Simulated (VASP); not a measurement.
Write the native input for VASP 6.6.1 that does the following.

```yaml
Task: single point
Functional: PBEsol
Potentials_or_basis: VASP PAW PBE potentials, release 64 (Cs_sv, Cl)
Cutoff: 500 eV
k_mesh: 6 × 6 × 6
Occupations: gaussian, width 0.02 eV
Spin: no spin polarisation
Dipole_correction: no
Further_INCAR_settings: ALGO = Normal; EDIFF = 1e-06; NBANDS = 15
```

The structure of CsCl lies in POSCAR:

```
CsCl
1.0
    4.0949223700      0.2473800000      0.2473800000
    0.2473800000      4.0949223700     -0.2473800000
    0.2473800000     -0.2473800000      4.0949223700
Cs Cl
1 1
Direct
   -0.0084018957      0.0084018957      0.0084018957
    0.5084018957      0.4915981043      0.4915981043
```

This cell differs from its parent crystal: strained and its atoms moved.

The input as run:

INCAR

```
ALGO = Normal
EDIFF = 1E-6
ENCUT = 500
GGA = PS
GGA_COMPAT = F
ISIF = 2
ISMEAR = 0
LASPH = T
LCHARG = F
LREAL = F
LWAVE = F
NBANDS = 15
NELM = 120
PREC = Accurate
SIGMA = 0.02
```

KPOINTS

```
k-points
0
Gamma
  6 6 6
```

Potentials or basis: VASP PAW PBE potentials, release 64 (Cs_sv, Cl).

Launch:

```sh
$ cat potpaw_PBE.64/Cs_sv/POTCAR potpaw_PBE.64/Cl/POTCAR > POTCAR
$ mpirun -np 1 vasp_std > vasp.out
```

Results of the run:

* Pressure: 1.9 GPa
* Largest force: 0.461 eV/Å
* Band gap on the k mesh: 4.65 eV

Caveat: the cell differs from its parent crystal (strained and its atoms moved); the PAW data sets were made with another functional, which shifts forces and pressure a little; spin-orbit coupling is left out, which moves the levels of the heavy elements.

It took 15 s on 1 thread of Intel(R) Xeon(R) Platinum 8559C (Emerald Rapids), with other jobs on the host, peak memory 0.17 GiB.
